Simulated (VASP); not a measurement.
Set up this calculation in VASP 6.6.1, as the native input.

```yaml
Task: single point
Functional: PBE
Potentials_or_basis: VASP PAW PBE potentials, release 64 (Sn_d, Te, O)
Cutoff: 520 eV
k_mesh: 6 × 6 × 12
Occupations: gaussian, width 0.1 eV
Spin: no spin polarisation
Dipole_correction: no
k_mesh_for_the_DOS: 9 × 9 × 18
Occupations_for_the_DOS: tetrahedron
Further_INCAR_settings: ALGO = Normal; EDIFF = 1e-06
```

Crystal: Sn3TeO2.

```xyz
6
Lattice="7.4666 0.0000 0.0000 -3.7333 6.4662 0.0000 0.0000 0.0000 3.0750" Properties=species:S:1:pos:R:3 pbc="T T T"
Sn    3.7333    0.0000    0.0000
Sn   -1.8666    3.2331    0.0000
Sn    1.8666    3.2331    0.0000
Te    0.0000    0.0000    1.5375
O     0.0000    4.3108    0.0000
O     3.7333    2.1554    0.0000
```

One way to write it, as run:

POSCAR

```
Sn3TeO2
1.0
    7.4665762828      0.0000000000      0.0000000000
   -3.7332881414      6.4662447402      0.0000000000
    0.0000000000      0.0000000000      3.0749792870
Sn Te O
3 1 2
Direct
    0.5000000000      0.0000000000      0.0000000000
    0.0000000000      0.5000000000      0.0000000000
    0.5000000000      0.5000000000      0.0000000000
    0.0000000000      0.0000000000      0.5000000000
    0.3333333333      0.6666666667      0.0000000000
    0.6666666667      0.3333333333      0.0000000000
```

INCAR.step1

```
SYSTEM = Sn3TeO2
  PREC = Accurate
  ENCUT = 520
  EDIFF = 1E-6
  ISMEAR = 0
  SIGMA = 0.1
  LREAL = .False.
  LASPH = .True.
  NELM = 80
  ALGO = Normal
  ISIF = 2
  LWAVE = .False.
  LCHARG = .True.
  GGA = PE
  NBANDS = 39
```

KPOINTS.step1

```
Automatic mesh
0
Gamma
  6 6 12
  0 0 0
```

INCAR.step2

```
SYSTEM = Sn3TeO2
  PREC = Accurate
  ENCUT = 520
  EDIFF = 1E-6
  ISMEAR = -5
  SIGMA = 0.1
  LREAL = .False.
  LASPH = .True.
  NELM = 80
  ALGO = Normal
  ISIF = 2
  LWAVE = .False.
  LCHARG = .False.
  GGA = PE
  LORBIT = 10
  NEDOS = 2001
  ICHARG = 11
```

KPOINTS.step2

```
Automatic mesh
0
Gamma
  9 9 18
  0 0 0
```

Potentials or basis: VASP PAW PBE potentials, release 64 (Sn_d, Te, O).

Command:

```console
$ cat potpaw_PBE.64/Sn_d/POTCAR potpaw_PBE.64/Te/POTCAR potpaw_PBE.64/O/POTCAR > POTCAR
$ cp INCAR.step1 INCAR
$ cp KPOINTS.step1 KPOINTS
$ mpirun -np 1 vasp_std > vasp.out
$ cp INCAR.step2 INCAR
$ cp KPOINTS.step2 KPOINTS
$ mpirun -np 1 vasp_std > vasp.out
```

It gave:

* Valence electrons inside the program's atomic spheres: Sn 12.09; Te 3.30; O 4.97

It took 4.1 min on 1 thread of Intel(R) Xeon(R) 6975P-C (Granite Rapids), with other jobs on the host, peak memory 0.65 GiB.
